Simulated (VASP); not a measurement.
# Te2Mo2Pt (P-3m1) in VASP: notebook

The runs below take Te2Mo2Pt through single point, with PBE.

All numbers are computed with VASP 6.6.1; they aren't measurements. Logs are shortened: lines on timing, memory, paths and dates and some standing lists are left out, and cuts for length are marked.

### 1 The cell of the first run

The structure is trigonal, space group P-3m1 (No. 164). The conventional cell has a = 4.028 Å, b = 4.028 Å, c = 7.767 Å, α = 90.00°, β = 90.00°, γ = 120.00°. Within 3.7 Å of Te (site symmetry 3m) lie 3 Pt at 2.82 Å and 4 Mo at 2.82 to 2.91 Å. Within 3.4 Å of Mo (site symmetry 3m) lie 3 Mo at 2.57 Å and 4 Te at 2.82 to 2.91 Å. Within 3.7 Å of Pt (site symmetry -3m) lie 6 Te at 2.82 Å.

### 2 Single point, PBE

File INCAR:

```
SYSTEM = Te2Mo2Pt
PREC = Accurate
ENCUT = 500
EDIFF = 1E-6
ISMEAR = 0
SIGMA = 0.2
LREAL = .False.
LASPH = .True.
NELM = 120
ALGO = Normal
ISIF = 2
LWAVE = .False.
LCHARG = .True.
GGA = PE
LELF = .True.
LVHAR = .True.
NBANDS = 33
GGA_COMPAT = .False.
```

File KPOINTS:

```
regular mesh
0
Gamma
  4 4 3
  0 0 0
```

File POSCAR:

```
Te2Mo2Pt
1.0
    4.0283803992      0.0000000000      0.0000000000
   -2.0141901996      3.4886797618      0.0000000000
    0.0000000000      0.0000000000      7.7674314446
Te Mo Pt
2 2 1
Direct
    0.6666666667      0.3333333333      0.7939370761
    0.3333333333      0.6666666667      0.2060629239
    0.3333333333      0.6666666667      0.5696538779
    0.6666666667      0.3333333333      0.4303461221
    0.0000000000      0.0000000000      0.0000000000
```

Potentials or basis: VASP PAW PBE potentials, release 64 (Te, Mo_sv, Pt).

The run is started by

```sh
$ cat potpaw_PBE.64/Te/POTCAR potpaw_PBE.64/Mo_sv/POTCAR potpaw_PBE.64/Pt/POTCAR > POTCAR
$ mpirun -np 1 vasp_std > vasp.out
```

OUTCAR:

```text
SYSTEM = Te2Mo2Pt
   PREC = Accurate
   ENCUT = 500
   EDIFF = 1E-6
   ISMEAR = 0
   LREAL = .False.
   LASPH = .True.
   NELM = 120
   ISIF = 2
   GGA = PE

 ion  position               nearest neighbor table
   1  0.667  0.333  0.794-   5 2.82   5 2.82   5 2.82   4 2.82   3 2.91   3 2.91   3 2.91
   2  0.333  0.667  0.206-   5 2.82   5 2.82   5 2.82   3 2.82   4 2.91   4 2.91   4 2.91
   3  0.333  0.667  0.570-   4 2.57   4 2.57   4 2.57   2 2.82   1 2.91   1 2.91   1 2.91
   4  0.667  0.333  0.430-   3 2.57   3 2.57   3 2.57   1 2.82   2 2.91   2 2.91   2 2.91
   5  0.000  0.000  0.000-   1 2.82   2 2.82   2 2.82   1 2.82   1 2.82   2 2.82

  LATTYP: Found a hexagonal cell.
 ALAT       =     4.0283803992
 C/A-ratio  =     1.9281772511

  Lattice vectors:

 A1 = (   4.0283803992,   0.0000000000,   0.0000000000)
 A2 = (  -2.0141901996,   3.4886797618,   0.0000000000)
 A3 = (   0.0000000000,   0.0000000000,   7.7674314446)

Analysis of symmetry for initial positions (statically):
=====================================================================
 Subroutine PRICEL returns:
 Original cell was already a primitive cell.

 Routine SETGRP: Setting up the symmetry group for a
 hexagonal supercell.

 Subroutine GETGRP returns: Found 12 space group operations
 (whereof 12 operations were pure point group operations)
 out of a pool of 24 trial point group operations.

The static configuration has the point symmetry D_3d.

Analysis of symmetry for dynamics (positions and initial velocities):
=====================================================================
 Subroutine PRICEL returns:
 Original cell was already a primitive cell.

 Routine SETGRP: Setting up the symmetry group for a
 hexagonal supercell.

 Subroutine GETGRP returns: Found 12 space group operations
 (whereof 12 operations were pure point group operations)
 out of a pool of 24 trial point group operations.

The dynamic configuration has the point symmetry D_3d.

 Subroutine INISYM returns: Found 12 space group operations
 (whereof 12 operations are pure point group operations),
 and found     1 'primitive' translations

----------------------------------------------------------------------------------------

                                     Primitive cell

  volume of cell :     109.1614

  direct lattice vectors                    reciprocal lattice vectors
     4.028380399  0.000000000  0.000000000     0.248238721  0.143320693  0.000000000
[... 79 lines left out ...]
   NSW    =      0    number of steps for IOM
   IBRION =     -1    ionic relax: 0-MD 1-quasi-New 2-CG
   NFREE  =      0    steps in history (QN), initial steepest desc. (CG)
   ISIF   =      2    stress and relaxation
   ISYM   =      2    0-nonsym 1-usesym 2-fastsym
   POTIM  = 0.5000    time-step for ionic-motion
   TEBEG  =    0.0;   TEEND  =   0.0 temperature during run
   PSTRESS=    0.0 pullay stress
   NELECT =      50.0000    total number of electrons
   NUPDOWN=      -1.0000    fix difference up-down
   EMIN   =  10.00;   EMAX   =-10.00  energy-range for DOS
   EFERMI =   0.00;   METHOD = LEGACY
   ISMEAR =     0;   SIGMA  =   0.20  broadening in eV -4-tet -1-fermi 0-gaus
   EFERMI_NEDOS =   21; number of points for ismear=-14 and -15
   IALGO  =     38    algorithm
   IMIX   =      4    mixing-type and parameters
     AMIX     =   0.40;   BMIX     =  1.00
     AMIX_MAG =   1.60;   BMIX_MAG =  1.00
  volume/ion in A,a.u.               =      21.83       147.33
  Fermi-wavevector in a.u.,A,eV,Ry     =   1.261949  2.384738 21.667488  1.592515
  Thomas-Fermi vector in A             =   2.395382
   LORBIT       =      0    0 simple, 1 ext, 2 COOP (PROOUT), +10 PAW based schemes
   GGA     = PE    functional components
   LHFCALC =     F    Hartree Fock is set to
   AEXX    =    0.0000 exact exchange contribution
   IVDW    =     0    specifies the selected vdW correction
   LEPSILON=     F    determine dielectric tensor
   LRPA    =     F    only Hartree local field effects (RPA)
 non-spin polarized calculation
 Gauss-broadening in eV      SIGMA  =   0.20
  energy-cutoff  :      500.00
  volume of cell :      109.16
 maximum number of plane-waves:      2818
 NGX is ok and might be reduce to    30

 number of electron      49.9999996 magnetization

 Free energy of the ion-electron system (eV)
  ---------------------------------------------------
  ext. energy  EPLUGINS =         0.00000000
  ---------------------------------------------------
  free energy    TOTEN  =       -32.47020030 eV

  energy without entropy =      -32.38007688  energy(sigma->0) =      -32.42513859

 E-fermi :   9.0343     XC(G=0): -11.1929

 val. band max:        8.9961004847   @ k =   0.2500   0.2500   0.3333
 cond. band min:       9.0566515306   @ k =   0.0000   0.0000   0.3333
 fundamental gap:      0.0605510459
 Fermi energy:         9.0342630870

 k-point     1 :       0.0000    0.0000    0.0000
  band No.  band energies     occupation
      1     -51.6819      2.00000
      2     -51.3493      2.00000
      3     -26.0489      2.00000
      4     -26.0489      2.00000
      5     -25.7778      2.00000
      6     -25.6170      2.00000
[... 313 lines left out ...]
     32      12.9033      0.00000
     33      13.5076      0.00000

------------------------ aborting loop because EDIFF is reached ----------------------------------------

  FORCE on cell =-STRESS in cart. coord.  units (eV):
  Direction    XX          YY          ZZ          XY          YZ          ZX
  --------------------------------------------------------------------------------------
  -------------------------------------------------------------------------------------
  Total       -0.0018767     -0.0018767      0.0617401      0.0000000      0.0000000      0.0000000
  in kB       -0.0275447     -0.0275447      0.9061690      0.0000000      0.0000000      0.0000000
  external PRESSURE =       0.2836932 kB  Pullay stress =       0.0000000 kB

 VOLUME and BASIS-vectors are now :
 -----------------------------------------------------------------------------
  energy-cutoff  :      500.00
  volume of cell :      109.16
      direct lattice vectors                 reciprocal lattice vectors
     4.028380399  0.000000000  0.000000000     0.248238721  0.143320693  0.000000000
    -2.014190200  3.488679762  0.000000000     0.000000000  0.286641385  0.000000000
     0.000000000  0.000000000  7.767431445     0.000000000  0.000000000  0.128742688

 POSITION                                       TOTAL-FORCE (eV/Angst)
 -----------------------------------------------------------------------------------
      2.01419      1.16289      6.16685        -0.000000     -0.000000      0.014705
     -0.00000      2.32579      1.60058        -0.000000      0.000000     -0.014705
     -0.00000      2.32579      4.42475        -0.000000      0.000000      0.082044
      2.01419      1.16289      3.34268         0.000000     -0.000000     -0.082044
      0.00000      0.00000      0.00000        -0.000000      0.000000      0.000000
 -----------------------------------------------------------------------------------
    total drift:                               -0.000000      0.000000      0.000000

  FREE ENERGIE OF THE ION-ELECTRON SYSTEM (eV)
  ---------------------------------------------------
  free  energy   TOTEN  =       -32.4702003044 eV

  energy  without entropy=      -32.3800768763  energy(sigma->0) =      -32.42513859
```

Run time: 42 s. Hardware: 1 thread of Intel Xeon 8481C, shared host; peak memory 0.23 GiB.

Results:

```
Free energy            : -32.4702 eV
Pressure               : 0.0 GPa
Largest force          : 0.082 eV/Å
Band gap on the k mesh : zero (bands 25 and 26 overlap by 0.45 eV)
```

Forces in eV/Å, atoms in the order of the input:
```
Te   0.000  0.000  0.015
Te   0.000  0.000 -0.015
Mo   0.000  0.000  0.082
Mo   0.000  0.000 -0.082
Pt   0.000  0.000  0.000
```

Stress tensor (GPa, compression positive):
```
0.00 0.00 0.00
0.00 0.00 0.00
0.00 0.00 0.09
```

Levels at points of the mesh, in eV from the Fermi level:
```tsv
k point	band 21	band 22	band 23	band 24	band 25	band 26	band 27	band 28	band 29	band 30
(0.00, 0.00, 0.00)	-2.01	-1.12	0.15	0.15	0.41	0.62	0.62	1.63	1.63	2.40
(0.50, 0.00, 0.00)	-1.61	-1.56	-1.38	-1.25	-0.68	0.62	1.52	2.23	2.31	2.33
```

Caveat: the k points lie up to 0.45 Å⁻¹ apart; spin-orbit coupling is left out, which moves the levels of the heavy elements.

### 3 Single point, PBE

This run uses another cell than the first one, of 26.65 Å³/atom.

File INCAR:

```
  PREC = Accurate
  ENCUT = 500
  EDIFF = 1E-6
  ISMEAR = 0
  SIGMA = 0.1
  LREAL = F
  LASPH = T
  NELM = 120
  ALGO = Normal
  ISIF = 2
  LWAVE = F
  LCHARG = F
  GGA = PE
  NBANDS = 33
  GGA_COMPAT = F
```

File KPOINTS:

```
Automatic mesh
0
Gamma
  6 6 2
```

File POSCAR:

```
Te2Mo2Pt
1.0
    4.4624597753      0.0000000000      0.0000000000
   -2.2312298876      3.8646035287      0.0000000000
    0.0000000000      0.0000000000      7.7255591303
Te Mo Pt
2 2 1
Direct
    0.3333333333      0.6666666667      0.7352191864
    0.6666666667      0.3333333333      0.2647808136
    0.3333333333      0.6666666667      0.0851055543
    0.6666666667      0.3333333333      0.9148944457
    0.0000000000      0.0000000000      0.0000000000
```

Potentials or basis: VASP PAW PBE potentials, release 64 (Te, Mo_sv, Pt).

The run is started by

```sh
$ cat potpaw_PBE.64/Te/POTCAR potpaw_PBE.64/Mo_sv/POTCAR potpaw_PBE.64/Pt/POTCAR > POTCAR
$ mpirun -np 1 vasp_std > vasp.out
```

OUTCAR:

```text
PREC = Accurate
   ENCUT = 500
   EDIFF = 1E-6
   ISMEAR = 0
   LREAL = F
   LASPH = T
   NELM = 120
   ISIF = 2
   GGA = PE

 ion  position               nearest neighbor table
   1  0.333  0.667  0.735-   3 2.70   4 2.93   4 2.93   4 2.93   5 3.29   5 3.29   5 3.29
   2  0.667  0.333  0.265-   4 2.70   3 2.93   3 2.93   3 2.93   5 3.29   5 3.29   5 3.29
   3  0.333  0.667  0.085-   5 2.66   5 2.66   5 2.66   1 2.70   4 2.89   4 2.89   4 2.89   2 2.93
                             2 2.93   2 2.93
   4  0.667  0.333  0.915-   5 2.66   5 2.66   5 2.66   2 2.70   3 2.89   3 2.89   3 2.89   1 2.93
                             1 2.93   1 2.93
   5  0.000  0.000  0.000-   3 2.66   4 2.66   3 2.66   4 2.66   4 2.66   3 2.66   1 3.29   2 3.29
                             1 3.29   2 3.29   1 3.29   2 3.29

  LATTYP: Found a hexagonal cell.
 ALAT       =     4.4624597753
 C/A-ratio  =     1.7312333375

  Lattice vectors:

 A1 = (   4.4624597753,   0.0000000000,   0.0000000000)
 A2 = (  -2.2312298876,   3.8646035287,   0.0000000000)
 A3 = (   0.0000000000,   0.0000000000,   7.7255591303)

Analysis of symmetry for initial positions (statically):
=====================================================================
 Subroutine PRICEL returns:
 Original cell was already a primitive cell.

 Routine SETGRP: Setting up the symmetry group for a
 hexagonal supercell.

 Subroutine GETGRP returns: Found 12 space group operations
 (whereof 12 operations were pure point group operations)
 out of a pool of 24 trial point group operations.

The static configuration has the point symmetry D_3d.

Analysis of symmetry for dynamics (positions and initial velocities):
=====================================================================
 Subroutine PRICEL returns:
 Original cell was already a primitive cell.

 Routine SETGRP: Setting up the symmetry group for a
 hexagonal supercell.

[... 117 lines left out ...]
   IMIX   =      4    mixing-type and parameters
     AMIX     =   0.40;   BMIX     =  1.00
     AMIX_MAG =   1.60;   BMIX_MAG =  1.00
  volume/ion in A,a.u.               =      26.65       179.82
  Fermi-wavevector in a.u.,A,eV,Ry     =   1.180851  2.231485 18.972088  1.394409
  Thomas-Fermi vector in A             =   2.317136
   LORBIT       =      0    0 simple, 1 ext, 2 COOP (PROOUT), +10 PAW based schemes
   GGA     = PE    functional components
   LHFCALC =     F    Hartree Fock is set to
   AEXX    =    0.0000 exact exchange contribution
   IVDW    =     0    specifies the selected vdW correction
   LEPSILON=     F    determine dielectric tensor
   LRPA    =     F    only Hartree local field effects (RPA)
 non-spin polarized calculation
 Gauss-broadening in eV      SIGMA  =   0.10
  energy-cutoff  :      500.00
  volume of cell :      133.23
 maximum number of plane-waves:      3424
 NGX is ok and might be reduce to    36

 number of electron      50.0000008 magnetization

 Free energy of the ion-electron system (eV)
  ---------------------------------------------------
  ext. energy  EPLUGINS =         0.00000000
  ---------------------------------------------------
  free energy    TOTEN  =       -33.76468764 eV

  energy without entropy =      -33.74109524  energy(sigma->0) =      -33.75289144

 E-fermi :   6.2518     XC(G=0):  -9.7883

 val. band max:        6.2312453124   @ k =   0.1667  -0.0000   0.5000
 cond. band min:       6.3315782732   @ k =   0.1667   0.1667   0.5000
 fundamental gap:      0.1003329607
 Fermi energy:         6.2517595110

 k-point     1 :       0.0000    0.0000    0.0000
  band No.  band energies     occupation
      1     -54.5980      2.00000
      2     -54.5101      2.00000
      3     -28.8441      2.00000
      4     -28.8441      2.00000
      5     -28.6447      2.00000
      6     -28.5508      2.00000
[... 493 lines left out ...]
     32      10.8041      0.00000
     33      11.2698      0.00000

------------------------ aborting loop because EDIFF is reached ----------------------------------------

  FORCE on cell =-STRESS in cart. coord.  units (eV):
  Direction    XX          YY          ZZ          XY          YZ          ZX
  --------------------------------------------------------------------------------------
  -------------------------------------------------------------------------------------
  Total        0.1803356      0.1803356      0.0430566      0.0000000      0.0000000      0.0000000
  in kB        2.1686168      2.1686168      0.5177755      0.0000000      0.0000000      0.0000000
  external PRESSURE =       1.6183363 kB  Pullay stress =       0.0000000 kB

 VOLUME and BASIS-vectors are now :
 -----------------------------------------------------------------------------
  energy-cutoff  :      500.00
  volume of cell :      133.23
      direct lattice vectors                 reciprocal lattice vectors
     4.462459775  0.000000000  0.000000000     0.224091656  0.129379378  0.000000000
    -2.231229888  3.864603529  0.000000000     0.000000000  0.258758756  0.000000000
     0.000000000  0.000000000  7.725559130     0.000000000  0.000000000  0.129440469

 POSITION                                       TOTAL-FORCE (eV/Angst)
 -----------------------------------------------------------------------------------
     -0.00000      2.57640      5.67998        -0.000000      0.000000     -0.001616
      2.23123      1.28820      2.04558        -0.000000      0.000000      0.001616
     -0.00000      2.57640      0.65749        -0.000000      0.000000      0.067153
      2.23123      1.28820      7.06807         0.000000     -0.000000     -0.067153
      0.00000      0.00000      0.00000         0.000000      0.000000      0.000000
 -----------------------------------------------------------------------------------
    total drift:                               -0.000000      0.000000     -0.000000

  FREE ENERGIE OF THE ION-ELECTRON SYSTEM (eV)
  ---------------------------------------------------
  free  energy   TOTEN  =       -33.7646876366 eV

  energy  without entropy=      -33.7410952412  energy(sigma->0) =      -33.75289144
```

Run time: 61 s. Hardware: 1 thread of Intel Xeon 8481C, shared host; peak memory 0.28 GiB.

Results:

* Free energy: -33.7647 eV
* Pressure: 0.2 GPa
* Largest force: 0.067 eV/Å
* Band gap on the k mesh: zero (bands 25 and 26 overlap by 0.48 eV)

Forces in eV/Å, atoms in the order of the input:
```
Te   0.000  0.000 -0.002
Te   0.000  0.000  0.002
Mo   0.000  0.000  0.067
Mo   0.000  0.000 -0.067
Pt   0.000  0.000  0.000
```

Caveat: the k points lie up to 0.41 Å⁻¹ apart; spin-orbit coupling is left out, which moves the levels of the heavy elements; this functional lacks dispersion, which binds layers or chains, so the pressure and a relaxed spacing across them are unreliable.

The gap in the log of VASP goes by the Fermi energy; the results here count the filled bands.